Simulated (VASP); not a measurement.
# LaGaO3 (Pm-3m) in VASP: relaxation of cell and atoms with LDA

Aim: the relaxation of cell and atoms of LaGaO3 with LDA.

Everything below comes from runs of VASP 6.6.1. Logs are shortened: lines on timing, memory, paths and dates and some standing lists are left out, and cuts for length are marked.

**1. The cell of the first run**

It takes space group Pm-3m (No. 221, cubic). The conventional cell has a = 3.913 Å, b = 3.913 Å, c = 3.913 Å, α = 90.00°, β = 90.00°, γ = 90.00°. Within 3.6 Å of La (site symmetry m-3m) lie 12 O at 2.77 Å and 8 Ga at 3.39 Å. Ga (site symmetry m-3m) has 6 O at 1.96 Å within 2.6 Å. Within 2.6 Å of O (site symmetry 4/mmm) lie 2 Ga at 1.96 Å.

**2. Relaxation of cell and atoms, LDA**

File INCAR:

```
ALGO = Normal
EDIFF = 1E-7
EDIFFG = -0.01
ENCUT = 600
GGA_COMPAT = F
IBRION = 2
ISIF = 3
ISMEAR = 0
LASPH = T
LCHARG = F
LMAXMIX = 6
LREAL = F
LWAVE = F
NELM = 200
NELMIN = 4
NSW = 50
PREC = Accurate
SIGMA = 0.01
```

File KPOINTS:

```
k-points
0
Gamma
  6 6 6
```

File POSCAR:

```
LaGaO3
1.0
    3.9134560000      0.0000000000      0.0000000000
    0.0000000000      3.9134560000      0.0000000000
    0.0000000000      0.0000000000      3.9134560000
La Ga O
1 1 3
Direct
    0.5000000000      0.5000000000      0.5000000000
    0.0000000000      0.0000000000      0.0000000000
    0.0000000000      0.5000000000      0.0000000000
    0.0000000000      0.0000000000      0.5000000000
    0.5000000000      0.0000000000      0.0000000000
```

Potentials or basis: VASP PAW LDA potentials, release 64 (La, Ga_d, O).

The run is started by

```sh
$ cat potpaw_LDA.64/La/POTCAR potpaw_LDA.64/Ga_d/POTCAR potpaw_LDA.64/O/POTCAR > POTCAR
$ mpirun -np 1 vasp_std > vasp.out
```

OUTCAR:

```text
EDIFF = 1E-7
   EDIFFG = -0.01
   ENCUT = 600
   IBRION = 2
   ISIF = 3
   ISMEAR = 0
   LASPH = T
   LREAL = F
   NELM = 200
   NELMIN = 4
   NSW = 50
   PREC = Accurate

 ion  position               nearest neighbor table
   1  0.500  0.500  0.500-   3 2.77   4 2.77   5 2.77   3 2.77   5 2.77   4 2.77   5 2.77   5 2.77
                             3 2.77   4 2.77   3 2.77   4 2.77
   2  0.000  0.000  0.000-   3 1.96   4 1.96   5 1.96   4 1.96   3 1.96   5 1.96
   3  0.000  0.500  0.000-   2 1.96   2 1.96   1 2.77   1 2.77   1 2.77   1 2.77
   4  0.000  0.000  0.500-   2 1.96   2 1.96   1 2.77   1 2.77   1 2.77   1 2.77
   5  0.500  0.000  0.000-   2 1.96   2 1.96   1 2.77   1 2.77   1 2.77   1 2.77

  LATTYP: Found a simple cubic cell.
 ALAT       =     3.9134560000

  Lattice vectors:

 A1 = (   3.9134560000,   0.0000000000,   0.0000000000)
 A2 = (   0.0000000000,   3.9134560000,   0.0000000000)
 A3 = (   0.0000000000,   0.0000000000,   3.9134560000)

Analysis of symmetry for initial positions (statically):
=====================================================================
 Subroutine PRICEL returns:
 Original cell was already a primitive cell.

 Routine SETGRP: Setting up the symmetry group for a
 simple cubic supercell.

 Subroutine GETGRP returns: Found 48 space group operations
 (whereof 48 operations were pure point group operations)
 out of a pool of 48 trial point group operations.

The static configuration has the point symmetry O_h .

Analysis of symmetry for dynamics (positions and initial velocities):
=====================================================================
 Subroutine PRICEL returns:
 Original cell was already a primitive cell.

 Routine SETGRP: Setting up the symmetry group for a
 simple cubic supercell.

 Subroutine GETGRP returns: Found 48 space group operations
 (whereof 48 operations were pure point group operations)
 out of a pool of 48 trial point group operations.

The dynamic configuration has the point symmetry O_h .

 Subroutine INISYM returns: Found 48 space group operations
 (whereof 48 operations are pure point group operations),
 and found     1 'primitive' translations

----------------------------------------------------------------------------------------

                                     Primitive cell

  volume of cell :      59.9351

  direct lattice vectors                    reciprocal lattice vectors
     3.913456000  0.000000000  0.000000000     0.255528617  0.000000000  0.000000000
     0.000000000  3.913456000  0.000000000     0.000000000  0.255528617  0.000000000
     0.000000000  0.000000000  3.913456000     0.000000000  0.000000000  0.255528617

  length of vectors
     3.913456000  3.913456000  3.913456000     0.255528617  0.255528617  0.255528617

  position of ions in fractional coordinates (direct lattice)
     0.500000000  0.500000000  0.500000000
     0.000000000  0.000000000  0.000000000
     0.000000000  0.500000000  0.000000000
     0.000000000  0.000000000  0.500000000
     0.500000000  0.000000000  0.000000000

  ion indices of the primitive-cell ions
   primitive index   ion index
                 1           1
                 2           2
                 3           3
                 4           4
                 5           5

----------------------------------------------------------------------------------------

 KPOINTS: k-points

Automatic generation of k-mesh.
 Grid dimensions read from file:
 generate k-points for:    6    6    6

 Generating k-lattice:

  Cartesian coordinates                     Fractional coordinates (reciprocal lattice)
     0.042588103  0.000000000  0.000000000     0.166666667  0.000000000  0.000000000
     0.000000000  0.042588103  0.000000000     0.000000000  0.166666667  0.000000000
     0.000000000  0.000000000  0.042588103     0.000000000  0.000000000  0.166666667

  Length of vectors
     0.042588103  0.042588103  0.042588103

  Shift w.r.t. Gamma in fractional coordinates (k-lattice)
     0.000000000  0.000000000  0.000000000

 Subroutine IBZKPT returns following result:
 ===========================================

 Found     20 irreducible k-points:

 Following reciprocal coordinates:
            Coordinates               Weight
  0.000000  0.000000  0.000000      1.000000
  0.166667  0.000000  0.000000      6.000000
  0.333333  0.000000  0.000000      6.000000
  0.500000  0.000000  0.000000      3.000000
  0.166667  0.166667  0.000000     12.000000
  0.333333  0.166667  0.000000     24.000000
[... 12 lines left out ...]
  0.500000  0.500000  0.333333      6.000000
  0.500000  0.500000  0.500000      1.000000
   k-points           NKPTS =     20   k-points in BZ     NKDIM =     20   number of bands    NBANDS=     25
   number of dos      NEDOS =    301   number of ions     NIONS =      5
   total plane-waves  NPLWV =  32768
   dimension x,y,z NGX =    32 NGY =   32 NGZ =   32
   dimension x,y,z NGXF=    64 NGYF=   64 NGZF=   64
   ions per type =               1   1   3
   NGX,Y,Z   is equivalent  to a cutoff of  13.59, 13.59, 13.59 a.u.
   NGXF,Y,Z  is equivalent  to a cutoff of  27.19, 27.19, 27.19 a.u.
 SYSTEM =  unknown system
   PREC   = accura    normal or accurate (medium, high low for compatibility)
   ISTART =      0    job   : 0-new  1-cont  2-samecut
   ICHARG =      2    charge: 1-file 2-atom 10-const
   ISPIN  =      1    spin polarized calculation?
   LNONCOLLINEAR =      F non collinear calculations
   LSORBIT =      F    spin-orbit coupling
   LASPH  =      T    aspherical Exc in radial PAW
   ENCUT  =  600.0 eV  44.10 Ry    6.64 a.u.   7.82  7.82  7.82*2*pi/ulx,y,z
   NELM   =    200;   NELMIN=  4; NELMDL= -5     # of ELM steps
   EDIFF  = 0.1E-06   stopping-criterion for ELM
   LREAL  =      F    real-space projection
   EDIFFG = -.1E-01   stopping-criterion for IOM
   NSW    =     50    number of steps for IOM
   IBRION =      2    ionic relax: 0-MD 1-quasi-New 2-CG
   NFREE  =      1    steps in history (QN), initial steepest desc. (CG)
   ISIF   =      3    stress and relaxation
   ISYM   =      2    0-nonsym 1-usesym 2-fastsym
   POTIM  = 0.5000    time-step for ionic-motion
   TEBEG  =    0.0;   TEEND  =   0.0 temperature during run
   PSTRESS=    0.0 pullay stress
   NELECT =      42.0000    total number of electrons
   NUPDOWN=      -1.0000    fix difference up-down
   EMIN   =  10.00;   EMAX   =-10.00  energy-range for DOS
   EFERMI =   0.00;   METHOD = LEGACY
   ISMEAR =     0;   SIGMA  =   0.01  broadening in eV -4-tet -1-fermi 0-gaus
   EFERMI_NEDOS =   21; number of points for ismear=-14 and -15
   IALGO  =     38    algorithm
   IMIX   =      4    mixing-type and parameters
     AMIX     =   0.40;   BMIX     =  1.00
     AMIX_MAG =   1.60;   BMIX_MAG =  1.00
  volume/ion in A,a.u.               =      11.99        80.89
  Fermi-wavevector in a.u.,A,eV,Ry     =   1.454111  2.747871 28.768675  2.114438
  Thomas-Fermi vector in A             =   2.571299
   LORBIT       =      0    0 simple, 1 ext, 2 COOP (PROOUT), +10 PAW based schemes
   GGA     = CA    functional components
   LHFCALC =     F    Hartree Fock is set to
   AEXX    =    0.0000 exact exchange contribution
   IVDW    =     0    specifies the selected vdW correction
   LEPSILON=     F    determine dielectric tensor
   LRPA    =     F    only Hartree local field effects (RPA)
 conjugate gradient relaxation of ions
 non-spin polarized calculation
 Gauss-broadening in eV      SIGMA  =   0.01
  energy-cutoff  :      600.00
  volume of cell :       59.94
 maximum number of plane-waves:      2016
 NGX is ok and might be reduce to    32

--------------------------------------- Ionic step        1  -------------------------------------------

 number of electron      41.9999962 magnetization

 Free energy of the ion-electron system (eV)
  ---------------------------------------------------
  ext. energy  EPLUGINS =         0.00000000
  ---------------------------------------------------
  free energy    TOTEN  =       -40.09948887 eV

  energy without entropy =      -40.09948887  energy(sigma->0) =      -40.09948887

------------------------ aborting loop because EDIFF is reached ----------------------------------------

  FORCE on cell =-STRESS in cart. coord.  units (eV):
  Direction    XX          YY          ZZ          XY          YZ          ZX
  --------------------------------------------------------------------------------------
  -------------------------------------------------------------------------------------
  Total       -4.2966616     -4.2966616     -4.2966616     -0.0000000      0.0000000      0.0000000
  in kB     -114.8577667   -114.8577667   -114.8577667     -0.0000000      0.0000000      0.0000000
  external PRESSURE =    -114.8577667 kB  Pullay stress =       0.0000000 kB

 VOLUME and BASIS-vectors are now :
 -----------------------------------------------------------------------------
  energy-cutoff  :      600.00
  volume of cell :       59.94
      direct lattice vectors                 reciprocal lattice vectors
     3.913456000  0.000000000  0.000000000     0.255528617  0.000000000  0.000000000
     0.000000000  3.913456000  0.000000000     0.000000000  0.255528617  0.000000000
     0.000000000  0.000000000  3.913456000     0.000000000  0.000000000  0.255528617

 POSITION                                       TOTAL-FORCE (eV/Angst)
 -----------------------------------------------------------------------------------
      1.95673      1.95673      1.95673         0.000000      0.000000      0.000000
      0.00000      0.00000      0.00000         0.000000      0.000000      0.000000
      0.00000      1.95673      0.00000         0.000000      0.000000      0.000000
      0.00000      0.00000      1.95673         0.000000      0.000000      0.000000
      1.95673      0.00000      0.00000         0.000000      0.000000      0.000000
 -----------------------------------------------------------------------------------
    total drift:                                0.000000      0.000000     -0.000000

  FREE ENERGIE OF THE ION-ELECTRON SYSTEM (eV)
  ---------------------------------------------------
  free  energy   TOTEN  =       -40.0994888741 eV
[... 65 lines left out ...]
 POSITION                                       TOTAL-FORCE (eV/Angst)
 -----------------------------------------------------------------------------------
      1.91681      1.91681      1.91681        -0.000000      0.000000     -0.000000
      0.00000      0.00000      0.00000         0.000000      0.000000      0.000000
     -0.00000      1.91681      0.00000         0.000000     -0.000000      0.000000
      0.00000      0.00000      1.91681         0.000000      0.000000      0.000000
      1.91681      0.00000      0.00000         0.000000     -0.000000      0.000000
 -----------------------------------------------------------------------------------
    total drift:                                0.000000      0.000000     -0.000000

  FREE ENERGIE OF THE ION-ELECTRON SYSTEM (eV)
  ---------------------------------------------------
  free  energy   TOTEN  =       -40.2376699797 eV

  energy  without entropy=      -40.2376699797  energy(sigma->0) =      -40.23766998

--------------------------------------- Ionic step        4  -------------------------------------------

 number of electron      42.0000022 magnetization

 Free energy of the ion-electron system (eV)
  ---------------------------------------------------
  ext. energy  EPLUGINS =         0.00000000
  ---------------------------------------------------
  free energy    TOTEN  =       -40.23768349 eV

  energy without entropy =      -40.23768349  energy(sigma->0) =      -40.23768349

 E-fermi :   7.3512     XC(G=0): -12.5449

 val. band max:        7.2206787026   @ k =   0.5000   0.5000   0.5000
 cond. band min:      10.5695015941   @ k =   0.0000   0.0000   0.0000
 fundamental gap:      3.3488228915
 Fermi energy:         7.3512461996

 k-point     1 :       0.0000    0.0000    0.0000
  band No.  band energies     occupation
      1     -23.1486      2.00000
      2     -10.8091      2.00000
      3      -9.2537      2.00000
      4      -9.2537      2.00000
      5      -6.7574      2.00000
      6      -6.7574      2.00000
[... 17 lines left out ...]
     24      11.3744      0.00000
     25      11.5313      0.00000

 k-point     2 :       0.1667    0.0000    0.0000
  band No.  band energies     occupation
      1     -23.1277      2.00000
      2     -10.8707      2.00000
      3      -9.3504      2.00000
      4      -9.2410      2.00000
      5      -6.7280      2.00000
      6      -6.7280      2.00000
[... 534 lines left out ...]
 VOLUME and BASIS-vectors are now :
 -----------------------------------------------------------------------------
  energy-cutoff  :      600.00
  volume of cell :       56.27
      direct lattice vectors                 reciprocal lattice vectors
     3.832013772  0.000000000  0.000000000     0.260959396  0.000000000 -0.000000000
    -0.000000000  3.832013772  0.000000000    -0.000000000  0.260959396 -0.000000000
     0.000000000  0.000000000  3.832013772    -0.000000000 -0.000000000  0.260959396

 POSITION                                       TOTAL-FORCE (eV/Angst)
 -----------------------------------------------------------------------------------
      1.91601      1.91601      1.91601        -0.000000      0.000000      0.000000
      0.00000      0.00000      0.00000         0.000000     -0.000000      0.000000
     -0.00000      1.91601      0.00000         0.000000     -0.000000      0.000000
      0.00000      0.00000      1.91601         0.000000      0.000000      0.000000
      1.91601      0.00000      0.00000         0.000000     -0.000000      0.000000
 -----------------------------------------------------------------------------------
    total drift:                                0.000000      0.000000     -0.000000

  FREE ENERGIE OF THE ION-ELECTRON SYSTEM (eV)
  ---------------------------------------------------
  free  energy   TOTEN  =       -40.2376834880 eV

  energy  without entropy=      -40.2376834880  energy(sigma->0) =      -40.23768349

 reached required accuracy - stopping structural energy minimisation
```

It took 60 s on 1 thread of Intel Xeon 8481C, shared host; peak memory 0.2 GiB.

Results:

- Free energy: -40.2377 eV
- Relaxed volume: 11.25 Å³/atom
- Relaxed cell: a = 3.832 Å, b = 3.832 Å, c = 3.832 Å, α = 90.00°, β = 90.00°, γ = 90.00°
- Space group after relaxing (to 0.1 Å): Pm-3m (No. 221)
- Energy gained by relaxing: 27.6 meV/atom
- Ionic steps: 4
- Pressure after relaxing: 0.1 GPa
- Band gap on the k mesh: 3.35 eV (least direct gap 3.61 eV)

The path:
```
step  energy change (eV)  largest force (eV/Å)  pressure (GPa)  volume (Å³)
   1              0.0000                0.0000          -11.49        59.94
   2              0.0245                0.0000           15.73        52.79
   3             -0.1382                0.0000           -0.17        56.34
   4             -0.1382                0.0000            0.10        56.27
```

Final structure:
```
La Ga O
1.0
     3.83201    0.00000    0.00000
     0.00000    3.83201    0.00000
     0.00000    0.00000    3.83201
La Ga O
1 1 3
Direct
  0.50000 0.50000 0.50000
  0.00000 0.00000 0.00000
  0.00000 0.50000 0.00000
  0.00000 0.00000 0.50000
  0.50000 0.00000 0.00000
```

Caveat: spin-orbit coupling is left out, which moves the levels of the heavy elements. A k mesh can miss the band edges.
